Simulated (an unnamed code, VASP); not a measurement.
Mg2Se in VASP and in the unnamed code

```
Mg Se
1.0
    -1.71897    1.71897    5.59423
     1.71897   -1.71897    5.59423
     1.71897    1.71897   -5.59423
Mg Se
2 1
Direct
  0.64281 0.64281 0.00000
  0.35719 0.35719 0.00000
  0.00000 0.00000 0.00000
```

Alike in both runs: functional PBE; k mesh 6 × 6 × 6; occupations gaussian, width 0.1 eV; no spin polarisation.

The unnamed code relaxed the structure, and its values are those at the end. VASP's run is a single point on that final structure, the one shown.

|  | VASP | unnamed code |
| --- | --- | --- |
| version | VASP 6.6.1 | unnamed code |
| potentials or method | VASP PAW PBE potentials, release 64 (Mg, Se) | scalar-relativistic, plane waves, PAW |
| plane-wave cutoff (eV) | 520 | 420 |
| valence electrons in the cell | 10 | 36 |

```tsv
	VASP	unnamed code	unnamed code less VASP
gap on the k mesh at the Fermi level (eV)	none	none	-
pressure (GPa)	0.0	0.1	+0.11
```

A gap of «none» marks a metal or a gap that the smearing closes. With one functional, cell and mesh, what is left measures potentials, basis and numerics. VASP's potentials hold 10 valence electrons a cell and the unnamed code's 36, so a difference there can come from the potentials and not from the codes.

The k mesh is coarse, so the values compare programs but aren't converged.

Time and hardware:

- unnamed code: 64 s of wall time on 1 thread of an Arm Neoverse V1, started by `dft run input.yaml --threads 1 --pin off --max-ram 2560MiB --backend cpu --events-out ev --progress --plain --runs-dir out`.

Each time is that of a single run on a host shared with other jobs, which can slow it. The unnamed code's time covers its whole relaxation, of 21 steps. The unnamed code was a development build. These times show the scale of the cost.
